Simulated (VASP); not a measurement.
# La3Tl (R-3m) in VASP: a series of runs

La3Tl is run at these levels: LDA; tasks: electric field gradients.

Program: VASP 6.6.1. These are calculated values, not measurements. Logs are shortened: lines on timing, memory, paths and dates and some standing lists are left out, and cuts for length are marked.

## 1. The cell of the first run

The structure is trigonal, space group R-3m (No. 166). Conventional cell: a = 7.227 Å, b = 7.227 Å, c = 8.589 Å, α = 90.00°, β = 90.00°, γ = 120.00°. Within 4.7 Å of La (site symmetry 2/m) lie 8 La at 3.54 to 3.61 Å and 4 Tl at 3.54 to 3.61 Å. Tl (site symmetry -3m) has 12 La at 3.54 to 3.61 Å within 4.7 Å.

## 2. Electric field gradients, LDA (equal xy, yz and zx shear strains of -2 %)

The input, INCAR:

```
SYSTEM = La3Tl
PREC     = Accurate       ! precision mode
ENCUT    = 520            ! plane-wave cutoff, eV
EDIFF    = 1E-8           ! SCF threshold, eV
ISMEAR   = -1             ! smearing method
SIGMA    = 0.08           ! smearing width, eV
LREAL    = .FALSE.        ! projectors in reciprocal space
LASPH    = .TRUE.         ! aspherical terms in the spheres
NELM     = 80             ! most SCF steps
ALGO     = Normal         ! electronic algorithm
ISIF     = 2              ! what is computed and relaxed
LWAVE    = .FALSE.        ! write WAVECAR
LCHARG   = .FALSE.        ! write CHGCAR
LEFG     = .TRUE.       
NBANDS   = 31             ! bands
```

The input, KPOINTS:

```
Automatic mesh
0
G
  8 8 8
  0 0 0
```

The input, POSCAR:

```
La3Tl
1.0
    5.0600000000     -0.0506000000     -0.0506000000
   -0.0506000000      5.0600000000     -0.0506000000
   -0.0506000000     -0.0506000000      5.0600000000
La Tl
3 1
Direct
    0.0000000000      0.5000000000      0.5000000000
    0.5000000000      0.0000000000      0.5000000000
    0.5000000000      0.5000000000      0.0000000000
    0.0000000000      0.0000000000      0.0000000000
```

Potentials or basis: VASP PAW LDA potentials, release 64 (La, Tl_d).

On the command line:

```sh
> cat potpaw_LDA.64/La/POTCAR potpaw_LDA.64/Tl_d/POTCAR > POTCAR
> mpirun -np 1 vasp_std > vasp.out
```

OUTCAR:

```text
SYSTEM = La3Tl
   PREC = Accurate
   ENCUT = 520
   EDIFF = 1E-8
   ISMEAR = -1
   LREAL = .FALSE.
   LASPH = .TRUE.
   NELM = 80
   ISIF = 2

 ion  position               nearest neighbor table
   1  0.000  0.500  0.500-   2 3.54   3 3.54   4 3.54   4 3.54   3 3.54   2 3.54   4 3.61   3 3.61
                             2 3.61   3 3.61   4 3.61   2 3.61
   2  0.500  0.000  0.500-   1 3.54   3 3.54   4 3.54   3 3.54   4 3.54   1 3.54   3 3.61   3 3.61
                             1 3.61   4 3.61   4 3.61   1 3.61
   3  0.500  0.500  0.000-   1 3.54   2 3.54   4 3.54   2 3.54   1 3.54   4 3.54   4 3.61   1 3.61
                             1 3.61   4 3.61   2 3.61   2 3.61
   4  0.000  0.000  0.000-   1 3.54   2 3.54   3 3.54   1 3.54   2 3.54   3 3.54   3 3.61   1 3.61
                             2 3.61   3 3.61   2 3.61   1 3.61

  LATTYP: Found a trigonal (rhomboedric) cell.
 ALAT       =     5.0605059747
 COS(alpha) =    -0.0198960208

  Lattice vectors:

 A1 = (   5.0600000000,  -0.0506000000,  -0.0506000000)
 A2 = (  -0.0506000000,   5.0600000000,  -0.0506000000)
 A3 = (  -0.0506000000,  -0.0506000000,   5.0600000000)

Analysis of symmetry for initial positions (statically):
=====================================================================
 Subroutine PRICEL returns:
 Original cell was already a primitive cell.

 Routine SETGRP: Setting up the symmetry group for a
 trigonal (rhombohedral) supercell.

 Subroutine GETGRP returns: Found 12 space group operations
 (whereof 12 operations were pure point group operations)
 out of a pool of 12 trial point group operations.

The static configuration has the point symmetry D_3d.

Analysis of symmetry for dynamics (positions and initial velocities):
=====================================================================
 Subroutine PRICEL returns:
 Original cell was already a primitive cell.

 Routine SETGRP: Setting up the symmetry group for a
 trigonal (rhombohedral) supercell.

 Subroutine GETGRP returns: Found 12 space group operations
 (whereof 12 operations were pure point group operations)
 out of a pool of 12 trial point group operations.

The dynamic configuration has the point symmetry D_3d.

 Subroutine INISYM returns: Found 12 space group operations
 (whereof 12 operations are pure point group operations),
 and found     1 'primitive' translations

----------------------------------------------------------------------------------------

                                     Primitive cell

  volume of cell :     129.5151

  direct lattice vectors                    reciprocal lattice vectors
     5.060000000 -0.050600000 -0.050600000     0.197668392  0.001996650  0.001996650
    -0.050600000  5.060000000 -0.050600000     0.001996650  0.197668392  0.001996650
    -0.050600000 -0.050600000  5.060000000     0.001996650  0.001996650  0.197668392

  length of vectors
     5.060505975  5.060505975  5.060505975     0.197688559  0.197688559  0.197688559

  position of ions in fractional coordinates (direct lattice)
     0.000000000  0.500000000  0.500000000
     0.500000000  0.000000000  0.500000000
     0.500000000  0.500000000  0.000000000
     0.000000000  0.000000000  0.000000000

  ion indices of the primitive-cell ions
   primitive index   ion index
                 1           1
                 2           2
                 3           3
                 4           4

----------------------------------------------------------------------------------------

 KPOINTS: Automatic mesh

Automatic generation of k-mesh.
 Grid dimensions read from file:
 generate k-points for:    8    8    8

 Generating k-lattice:

  Cartesian coordinates                     Fractional coordinates (reciprocal lattice)
     0.024708549  0.000249581  0.000249581     0.125000000  0.000000000  0.000000000
     0.000249581  0.024708549  0.000249581     0.000000000  0.125000000  0.000000000
     0.000249581  0.000249581  0.024708549     0.000000000  0.000000000  0.125000000

  Length of vectors
     0.024711070  0.024711070  0.024711070
[... 45 lines left out ...]
   PREC   = accura    normal or accurate (medium, high low for compatibility)
   ISTART =      0    job   : 0-new  1-cont  2-samecut
   ICHARG =      2    charge: 1-file 2-atom 10-const
   ISPIN  =      1    spin polarized calculation?
   LNONCOLLINEAR =      F non collinear calculations
   LSORBIT =      F    spin-orbit coupling
   LASPH  =      T    aspherical Exc in radial PAW
   ENCUT  =  520.0 eV  38.22 Ry    6.18 a.u.   9.41  9.41  9.41*2*pi/ulx,y,z
   NELM   =     80;   NELMIN=  2; NELMDL= -5     # of ELM steps
   EDIFF  = 0.1E-07   stopping-criterion for ELM
   LREAL  =      F    real-space projection
   EDIFFG = 0.1E-06   stopping-criterion for IOM
   NSW    =      0    number of steps for IOM
   IBRION =     -1    ionic relax: 0-MD 1-quasi-New 2-CG
   NFREE  =      0    steps in history (QN), initial steepest desc. (CG)
   ISIF   =      2    stress and relaxation
   ISYM   =      2    0-nonsym 1-usesym 2-fastsym
   POTIM  = 0.5000    time-step for ionic-motion
   TEBEG  =    0.0;   TEEND  =   0.0 temperature during run
   PSTRESS=    0.0 pullay stress
   NELECT =      46.0000    total number of electrons
   NUPDOWN=      -1.0000    fix difference up-down
   EMIN   =  10.00;   EMAX   =-10.00  energy-range for DOS
   EFERMI =   0.00;   METHOD = LEGACY
   ISMEAR =    -1;   SIGMA  =   0.08  broadening in eV -4-tet -1-fermi 0-gaus
   EFERMI_NEDOS =   21; number of points for ismear=-14 and -15
   IALGO  =     38    algorithm
   IMIX   =      4    mixing-type and parameters
     AMIX     =   0.40;   BMIX     =  1.00
     AMIX_MAG =   1.60;   BMIX_MAG =  1.00
  volume/ion in A,a.u.               =      32.38       218.50
  Fermi-wavevector in a.u.,A,eV,Ry     =   1.159366  2.190885 18.288000  1.344130
  Thomas-Fermi vector in A             =   2.295959
   LORBIT       =      0    0 simple, 1 ext, 2 COOP (PROOUT), +10 PAW based schemes
   GGA     = CA    functional components
   LHFCALC =     F    Hartree Fock is set to
   AEXX    =    0.0000 exact exchange contribution
   IVDW    =     0    specifies the selected vdW correction
   LEPSILON=     F    determine dielectric tensor
   LRPA    =     F    only Hartree local field effects (RPA)
 non-spin polarized calculation
  energy-cutoff  :      520.00
  volume of cell :      129.52
 maximum number of plane-waves:      3530
 NGX is ok and might be reduce to    40

 number of electron      46.0000000 magnetization

 Free energy of the ion-electron system (eV)
  ---------------------------------------------------
  ext. energy  EPLUGINS =         0.00000000
  ---------------------------------------------------
  free energy    TOTEN  =       -20.81797397 eV

  energy without entropy =      -20.69558750  energy(sigma->0) =      -20.75678073

 E-fermi :   8.0822     XC(G=0): -10.2454

 val. band max:        8.0801989709   @ k =  -0.2500   0.2500   0.1250
 cond. band min:       8.0871684374   @ k =  -0.3750   0.3750   0.1250
 fundamental gap:      0.0069694665
 Fermi energy:         8.0822254130

 k-point     1 :       0.0000    0.0000    0.0000
  band No.  band energies     occupation
      1     -24.6716      2.00000
      2     -24.3386      2.00000
      3     -24.3386      2.00000
      4      -9.0070      2.00000
      5      -9.0070      2.00000
      6      -8.8932      2.00000
[... 805 lines left out ...]
     30       9.5619      0.00000
     31       9.7447      0.00000

 [... further k-points ...]

------------------------ aborting loop because EDIFF is reached ----------------------------------------

  FORCE on cell =-STRESS in cart. coord.  units (eV):
  Direction    XX          YY          ZZ          XY          YZ          ZX
  --------------------------------------------------------------------------------------
  -------------------------------------------------------------------------------------
  Total       -2.9078866     -2.9078866     -2.9078866      0.3021632      0.3021632      0.3021632
  in kB      -35.9722559    -35.9722559    -35.9722559      3.7379348      3.7379348      3.7379348
  external PRESSURE =     -35.9722559 kB  Pullay stress =       0.0000000 kB

 VOLUME and BASIS-vectors are now :
 -----------------------------------------------------------------------------
  energy-cutoff  :      520.00
  volume of cell :      129.52
      direct lattice vectors                 reciprocal lattice vectors
     5.060000000 -0.050600000 -0.050600000     0.197668392  0.001996650  0.001996650
    -0.050600000  5.060000000 -0.050600000     0.001996650  0.197668392  0.001996650
    -0.050600000 -0.050600000  5.060000000     0.001996650  0.001996650  0.197668392

 POSITION                                       TOTAL-FORCE (eV/Angst)
 -----------------------------------------------------------------------------------
     -0.05060      2.50470      2.50470        -0.000000      0.000000      0.000000
      2.50470     -0.05060      2.50470        -0.000000      0.000000     -0.000000
      2.50470      2.50470     -0.05060         0.000000     -0.000000      0.000000
      0.00000      0.00000      0.00000         0.000000     -0.000000     -0.000000
 -----------------------------------------------------------------------------------
    total drift:                                0.000000     -0.000000     -0.000000

  FREE ENERGIE OF THE ION-ELECTRON SYSTEM (eV)
  ---------------------------------------------------
  free  energy   TOTEN  =       -20.8179739677 eV

  energy  without entropy=      -20.6955875010  energy(sigma->0) =      -20.75678073

 Electric field gradients (V/A^2)
---------------------------------------------------------------------
 ion       V_xx      V_yy      V_zz      V_xy      V_xz      V_yz
---------------------------------------------------------------------
   1     126.878   -63.439   -63.439    12.182    12.182    -9.891
   2     -63.439   126.878   -63.439    12.182    -9.891    12.182
   3     -63.439   -63.439   126.878    -9.891    12.182    12.182
   4       0.000    -0.000     0.000   -13.136   -13.136   -13.136
---------------------------------------------------------------------

 Electric field gradients after diagonalization (V/A^2)
 (convention: |V_zz| > |V_xx| > |V_yy|)
----------------------------------------------------------------------
 ion       V_xx      V_yy      V_zz     asymmetry (V_yy - V_xx)/ V_zz
----------------------------------------------------------------------
   1     -74.802   -53.548   128.350       0.166
   2     -74.802   -53.548   128.350       0.166
   3     -74.802   -53.548   128.350       0.166
   4      13.136    13.136   -26.271       0.000
----------------------------------------------------------------------

           NMR quadrupolar parameters

 Cq : quadrupolar parameter    Cq=e*Q*V_zz/h
 eta: asymmetry parameters     (V_yy - V_xx)/ V_zz
 Q  : nuclear electric quadrupole moment in mb (millibarn)
----------------------------------------------------------------------
 ion       Cq(MHz)       eta       Q (mb)
----------------------------------------------------------------------
   1       0.310       0.166       1.000
   2       0.310       0.166       1.000
   3       0.310       0.166       1.000
   4      -0.064       0.000       1.000
----------------------------------------------------------------------
```

Run time: 7.5 min. Hardware: 1 thread of Intel Xeon 8481C, shared host; peak memory 0.39 GiB.

What came out:

```yaml
Free_energy: -20.8180 eV
Pressure: -3.6 GPa
Band_gap_on_the_k_mesh: zero (bands 23 and 24 overlap by 0.98 eV)
Largest_electric_field_gradient_by_atom: La +128.3; Tl -26.3 V/Å²
```

Electric field gradients, principal values (V/Å²):
```tsv
atom	least	middle	greatest (by size)
1 La	-53.548	-74.802	128.350
2 La	-53.548	-74.802	128.350
3 La	-53.548	-74.802	128.350
4 Tl	13.136	13.136	-26.271
```

Caveat: the cell differs from its parent crystal (equal xy, yz and zx shear strains of -2 %); the cell stands under tension; without QUAD_EFG the Cq values of the log hold for a quadrupole moment of 1 mb, not for the nuclei; spin-orbit coupling is left out, which moves the levels of the heavy elements.

## 3. Electric field gradients, LDA (equal xy, yz and zx shear strains of -2 %)

The input, INCAR:

```
  PREC = Accurate
  ENCUT = 520
  EDIFF = 1E-8
  ISMEAR = -1
  SIGMA = 0.08
  LREAL = False
  LASPH = True
  NELM = 60
  ALGO = Normal
  ISIF = 2
  LWAVE = False
  LCHARG = False
  LEFG = True
  NBANDS = 31
```

The input, KPOINTS:

```
Automatic mesh
0
Gamma
  8 8 8
```

POSCAR is that of step 2.

Potentials or basis: VASP PAW LDA potentials, release 64 (La, Tl_d).

On the command line:

```sh
> cat potpaw_LDA.64/La/POTCAR potpaw_LDA.64/Tl_d/POTCAR > POTCAR
> mpirun -np 1 vasp_std > vasp.out
```

OUTCAR:

```text
PREC = Accurate
   ENCUT = 520
   EDIFF = 1E-8
   ISMEAR = -1
   LREAL = False
   LASPH = True
   NELM = 60
   ISIF = 2

 ion  position               nearest neighbor table
   1  0.000  0.500  0.500-   2 3.54   3 3.54   4 3.54   4 3.54   3 3.54   2 3.54   4 3.61   3 3.61
                             2 3.61   3 3.61   4 3.61   2 3.61
   2  0.500  0.000  0.500-   1 3.54   3 3.54   4 3.54   3 3.54   4 3.54   1 3.54   3 3.61   3 3.61
                             1 3.61   4 3.61   4 3.61   1 3.61
   3  0.500  0.500  0.000-   1 3.54   2 3.54   4 3.54   2 3.54   1 3.54   4 3.54   4 3.61   1 3.61
                             1 3.61   4 3.61   2 3.61   2 3.61
   4  0.000  0.000  0.000-   1 3.54   2 3.54   3 3.54   1 3.54   2 3.54   3 3.54   3 3.61   1 3.61
                             2 3.61   3 3.61   2 3.61   1 3.61

  LATTYP: Found a trigonal (rhomboedric) cell.
 ALAT       =     5.0605059747
[... 1050 lines left out ...]
   2     -63.439   126.878   -63.439    12.182    -9.891    12.182
   3     -63.439   -63.439   126.878    -9.891    12.182    12.182
   4       0.000    -0.000     0.000   -13.136   -13.136   -13.136
---------------------------------------------------------------------

 Electric field gradients after diagonalization (V/A^2)
 (convention: |V_zz| > |V_xx| > |V_yy|)
----------------------------------------------------------------------
 ion       V_xx      V_yy      V_zz     asymmetry (V_yy - V_xx)/ V_zz
----------------------------------------------------------------------
   1     -74.802   -53.548   128.350       0.166
   2     -74.802   -53.548   128.350       0.166
   3     -74.802   -53.548   128.350       0.166
   4      13.136    13.136   -26.271       0.000
----------------------------------------------------------------------

           NMR quadrupolar parameters

 Cq : quadrupolar parameter    Cq=e*Q*V_zz/h
 eta: asymmetry parameters     (V_yy - V_xx)/ V_zz
 Q  : nuclear electric quadrupole moment in mb (millibarn)
----------------------------------------------------------------------
 ion       Cq(MHz)       eta       Q (mb)
----------------------------------------------------------------------
   1       0.310       0.166       1.000
   2       0.310       0.166       1.000
   3       0.310       0.166       1.000
   4      -0.064       0.000       1.000
----------------------------------------------------------------------
```

It took 9.5 min on 1 thread of Intel Xeon 8481C, shared host; peak memory 0.39 GiB.

Results:

* Free energy: -20.8180 eV
* Pressure: -3.6 GPa
* Band gap on the k mesh: zero (bands 23 and 24 overlap by 0.98 eV)
* Largest electric field gradient by atom: La +128.3; Tl -26.3 V/Å²

Stress tensor (GPa, compression positive):
```
-3.60  0.37  0.37
 0.37 -3.60  0.37
 0.37  0.37 -3.60
```

Levels at points of the mesh, in eV from the Fermi level:
```csv
k point,band 19,band 20,band 21,band 22,band 23,band 24,band 25,band 26,band 27,band 28
"(0.00, 0.00, 0.00)",-2.62,-0.86,-0.86,-0.76,-0.76,-0.72,0.76,0.76,0.83,1.31
"(0.50, 0.00, 0.00)",-2.53,-1.20,-0.79,-0.69,-0.58,0.69,1.03,1.05,1.15,1.17
"(0.50, 0.50, 0.00)",-1.43,-1.40,-1.31,-0.11,-0.02,0.26,0.64,0.99,1.00,1.31
"(0.50, 0.50, 0.50)",-1.08,-1.08,-1.02,0.26,0.26,0.38,1.14,1.15,1.38,1.38
```

Electric field gradients, principal values (V/Å²):
```csv
atom,least,middle,greatest (by size)
1 La,-53.548,-74.802,128.350
2 La,-53.548,-74.802,128.350
3 La,-53.548,-74.802,128.350
4 Tl,13.136,13.136,-26.271
```

Caveat: the cell differs from its parent crystal (equal xy, yz and zx shear strains of -2 %); the cell stands under tension; without QUAD_EFG the Cq values of the log hold for a quadrupole moment of 1 mb, not for the nuclei; spin-orbit coupling is left out, which moves the levels of the heavy elements.
